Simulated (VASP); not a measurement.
# CuO (C2/c) in VASP: notebook, part 2 of 2

VASP 6.6.1.

### 3 Single point, PBE

INCAR reads:

```
ALGO = Normal ; EDIFF = 1E-6
ENCUT = 820 ; GGA = PE
GGA_COMPAT = F ; ISIF = 2
ISMEAR = 0 ; LASPH = T
LCHARG = F ; LREAL = F
LWAVE = F ; NBANDS = 33
NELM = 120 ; PREC = Accurate
SIGMA = 0.026000000000000002
```

KPOINTS reads:

```
k-points
0
Gamma
  10 10 5
```

POSCAR reads:

```
CuO
1.0
    2.3418500000     -1.7113000000      0.0000000000
    2.3418500000      1.7113000000      0.0000000000
   -0.8500274268      0.0000000000      5.0578693947
Cu O
2 2
Direct
    0.5000000000      0.0000000000      0.5000000000
    0.0000000000      0.5000000000      0.0000000000
    0.4184000000      0.5816000000      0.7500000000
    0.5816000000      0.4184000000      0.2500000000
```

Potentials or basis: VASP PAW PBE potentials, release 64 (Cu_sv_GW, O).

Command:

```bash
$ cat potpaw_PBE.64/Cu_sv_GW/POTCAR potpaw_PBE.64/O/POTCAR > POTCAR
$ mpirun -np 1 vasp_std > vasp.out
```

OUTCAR:

```text
EDIFF = 1E-6
   ENCUT = 820
   GGA = PE
   ISIF = 2
   ISMEAR = 0
   LASPH = T
   LREAL = F
   NELM = 120
   PREC = Accurate

 ion  position               nearest neighbor table
   1  0.500  0.000  0.500-   3 1.95   4 1.95   4 1.96   3 1.96
   2  0.000  0.500  0.000-   4 1.95   3 1.95   4 1.96   3 1.96
   3  0.418  0.582  0.750-   2 1.95   1 1.95   2 1.96   1 1.96
   4  0.582  0.418  0.250-   1 1.95   2 1.95   2 1.96   1 1.96

  LATTYP: Found a base centered monoclinic cell.
 ALAT       =     4.6837000000
 B/A-ratio  =     0.7307470589
 C/A-ratio  =     1.0950317057
 COS(beta)  =    -0.1657361228

  Lattice vectors:

 A1 = (   2.3418500000,  -1.7113000000,   0.0000000000)
 A2 = (   2.3418500000,   1.7113000000,   0.0000000000)
 A3 = (  -0.8500274268,   0.0000000000,   5.0578693947)

Analysis of symmetry for initial positions (statically):
=====================================================================
 Subroutine PRICEL returns:
 Original cell was already a primitive cell.
[... 172 lines left out ...]
  free energy    TOTEN  =       -19.68927078 eV

  energy without entropy =      -19.68840704  energy(sigma->0) =      -19.68883891

 E-fermi :   5.7483     XC(G=0): -12.2860

 val. band max:        5.7424536702   @ k =  -0.4000   0.2000   0.4000
 cond. band min:       5.7587343086   @ k =   0.5000  -0.0000   0.0000
 fundamental gap:      0.0162806384
 Fermi energy:         5.7482702059

 k-point     1 :       0.0000    0.0000    0.0000
  band No.  band energies     occupation
      1    -106.8535      2.00000
      2    -106.8530      2.00000
      3     -64.3820      2.00000
      4     -64.3818      2.00000
      5     -64.3522      2.00000
      6     -64.3434      2.00000
[... 853 lines left out ...]
     32      19.0684      0.00000
     33      20.1394      0.00000

 [... further k-points ...]

------------------------ aborting loop because EDIFF is reached ----------------------------------------

  FORCE on cell =-STRESS in cart. coord.  units (eV):
  Direction    XX          YY          ZZ          XY          YZ          ZX
  --------------------------------------------------------------------------------------
  -------------------------------------------------------------------------------------
  Total        1.1669756      1.5134373      0.9799017      0.0000000      0.0000000     -0.3176790
  in kB       46.1200262     59.8125309     38.7266791      0.0000000      0.0000000    -12.5549875
  external PRESSURE =      48.2197454 kB  Pullay stress =       0.0000000 kB

 VOLUME and BASIS-vectors are now :
 -----------------------------------------------------------------------------
  energy-cutoff  :      820.00
  volume of cell :       40.54
      direct lattice vectors                 reciprocal lattice vectors
     2.341850000 -1.711300000  0.000000000     0.213506416 -0.292175539  0.035881968
     2.341850000  1.711300000  0.000000000     0.213506416  0.292175539  0.035881968
    -0.850027427  0.000000000  5.057869395     0.000000000  0.000000000  0.197711709

 POSITION                                       TOTAL-FORCE (eV/Angst)
 -----------------------------------------------------------------------------------
      0.74591     -0.85565      2.52893        -0.000000      0.000000      0.000000
      1.17092      0.85565      0.00000        -0.000000      0.000000      0.000000
      1.70433      0.27928      3.79340        -0.000000     -0.253469      0.000000
      2.12934     -0.27928      1.26447         0.000000      0.253469      0.000000
 -----------------------------------------------------------------------------------
    total drift:                                0.000000      0.000000      0.000000

  FREE ENERGIE OF THE ION-ELECTRON SYSTEM (eV)
  ---------------------------------------------------
  free  energy   TOTEN  =       -19.6892707808 eV

  energy  without entropy=      -19.6884070364  energy(sigma->0) =      -19.68883891
```

stdout:

```text
POSCAR found type information on POSCAR CuO
 POSCAR found :  2 types and       4 ions
 scaLAPACK will be used
 LDA part: xc-table for (Slater+PW92), standard interpolation
 POSCAR, INCAR and KPOINTS ok, starting setup
 FFT: planning ... GRIDC
 FFT: planning ... GRID_SOFT
 FFT: planning ... GRID
 WAVECAR not read
 entering main loop
```

Wall time 8.6 min (1 thread of Intel Xeon Platinum 8259CL at 2.50GHz (Skylake/Cascade Lake), shared host); peak memory 0.46 GiB.

Results:

| Quantity | Value |
| --- | --- |
| Free energy | -19.6893 eV |
| Pressure | 4.8 GPa |
| Largest force | 0.253 eV/Å |
| Band gap on the k mesh | zero (bands 25 and 26 overlap by 0.60 eV) |

Forces in eV/Å, atoms in the order of the input:
```
Cu   0.000  0.000  0.000
Cu   0.000  0.000  0.000
O    0.000 -0.253  0.000
O    0.000  0.253  0.000
```

Stress tensor (GPa, compression positive):
```
 4.61  0.00 -1.26
 0.00  5.98  0.00
-1.26  0.00  3.87
```

Caveat: the cell stands under pressure; semilocal functionals often make such compounds metallic where correlation or magnetic order opens a gap, which also shifts bond lengths.

The gap in the log of VASP goes by the Fermi energy; the results here count the filled bands.